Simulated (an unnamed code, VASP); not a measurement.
## Two plane-wave programs on InP2N3

INCAR

```
PREC = Accurate
ENCUT = 600
EDIFF = 1E-6
ISMEAR = 0
SIGMA = 0.1
LREAL = False
LASPH = True
NELM = 150
ALGO = Normal
ISIF = 3
LWAVE = False
LCHARG = False
ISPIN = 2
MAGMOM = 0 0 0 1 1 1
LORBIT = 11
GGA = PE
IBRION = 2
NSW = 90
EDIFFG = -0.04
```

The input KPOINTS:

```
regular mesh
0
Gamma
  6 6 6
```

Contents of POSCAR:

```
InP2N3
1.0
    5.5825590600      0.0000000000      0.0000000000
   -2.7912795300      4.8346379700      0.0000000000
    0.0000000000      0.0000000000      3.4932611600
In P N
1 2 3
Direct
    0.0000000000      0.0000000000      0.0000000000
    0.3333333300      0.6666666700      0.0000000000
    0.6666666700      0.3333333300      0.0000000000
    0.5000000000      0.0000000000      0.5000000000
    0.5000000000      0.5000000000      0.5000000000
    0.0000000000      0.5000000000      0.5000000000
```

Input for the unnamed code:

```yaml
crystal:
  lattice:
    - [5.58255906, 0.0, 0.0]
    - [-2.79127953, 4.83463797, 0.0]
    - [0.0, 0.0, 3.49326116]
  atoms:
    - { symbol: In, position: [0.0, 0.0, 0.0] }
    - { symbol: P, position: [0.33333333, 0.66666667, 0.0] }
    - { symbol: P, position: [0.66666667, 0.33333333, 0.0] }
    - { symbol: "N", position: [0.5, 0.0, 0.5], spin: 1.0 }
    - { symbol: "N", position: [0.5, 0.5, 0.5], spin: 1.0 }
    - { symbol: "N", position: [0.0, 0.5, 0.5], spin: 1.0 }
basis:
  ecutwfc: 420
kpoints:
  mp_grid: { grid: [6, 6, 6] }
hamiltonian:
  xc: pbe
scf:
  occupations: { method: gaussian, width: 0.1 }
  lower_state_search: "off"
output:
  forces: true
  stress: true
  eigenvalues: true
  populations: true
magnetization:
  spin_polarized: true
relax:
  adjacent_minimum: "off"
  f_tol: 0.04
  max_steps: 70
  cell: { stress_tol: 0.4 }
```

Alike in both runs: task relaxation of cell and atoms; functional PBE; k mesh 6 × 6 × 6; occupations gaussian, width 0.1 eV; collinear spin.

|  | VASP | unnamed code |
| --- | --- | --- |
| version | VASP 6.6.1 | unnamed code |
| potentials or method | VASP PAW PBE potentials, release 64 (In_d, P, N) | scalar-relativistic, plane waves, PAW |
| plane-wave cutoff (eV) | 600 | 420 |
| valence electrons in the cell | 38 | 38 |

The unnamed code gave:

| Quantity | Value |
| --- | --- |
| gap on the k mesh at the Fermi level, each at its own relaxed structure (eV) | none |
| net moment per atom (μB) | 0.00 |
| relaxed volume (Å³/atom) | 10.83 |
| relaxed length of the cell vector where the two differ most in proportion (Å) | 2.640 |

**Question.** Which values does VASP return?

**Answer.** gap on the k mesh at the Fermi level, each at its own relaxed structure (eV): none; net moment per atom (μB): 0.00; relaxed volume (Å³/atom): 10.83; relaxed length of the cell vector where the two differ most in proportion (Å): 2.641.

A gap of «none» marks a metal or a gap that the smearing closes. The unnamed code's warnings: seeded moment not kept.

Noted on VASP's run: the volume moved by over 15 %.

Time and hardware:

- unnamed code: 206 s of wall time on 1 thread of an Intel Xeon at 2.5 GHz (Skylake/Cascade Lake), started by `dft run input.yaml --threads 1 --pin off --max-ram 2560MiB --backend cpu --events-out ev --progress --plain --runs-dir out`.

Each run was timed once on a shared host, so it is rough. The unnamed code's time covers its whole relaxation, of 11 steps. The unnamed code was a development build.
